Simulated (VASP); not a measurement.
# As: single point with HSE06

The system is As, a sheet with vacuum.

```xyz
2
Lattice="3.5656 0.0000 0.0000 -1.7828 3.0879 0.0000 0.0000 0.0000 17.3989" Properties=species:S:1:pos:R:3 pbc="T T T"
As    0.0000    2.0586    8.0000
As    1.7828    1.0293    9.3989
```

- Program: VASP 6.6.1
- Task: single point
- Functional: HSE06
- Potentials or basis: VASP PAW PBE potentials, release 64 (As)
- Cutoff: 400 eV
- k mesh: 6 × 6 × 1
- Occupations: gaussian, width 0.03 eV
- Spin: no spin polarisation

| Quantity | Value |
| --- | --- |
| Largest force | 0.469 eV/Å |
| Band gap on the k mesh | 2.16 eV (least direct gap 2.83 eV) |

Forces in eV/Å, atoms in the order of the input:
```
As   0.000  0.000  0.469
As   0.000  0.000 -0.469
```

Levels at points of the mesh, in eV from the valence-band top:
```tsv
k point	band 1	band 2	band 3	band 4	band 5	band 6	band 7	band 8	band 9	band 10
(0.00, 0.00, 0.00)	-15.11	-8.01	-0.78	0.00	0.00	2.83	4.31	4.31	5.40	5.53
(0.50, 0.00, 0.00)	-12.31	-10.12	-3.88	-2.14	-1.84	2.57	3.71	5.39	6.89	8.96
```

Run time: 3 min on 1 thread of Intel Xeon 8481C, on a shared host, peak memory 0.34 GiB.

Caveat: the PAW data sets were made with another functional, which shifts forces and pressure a little.
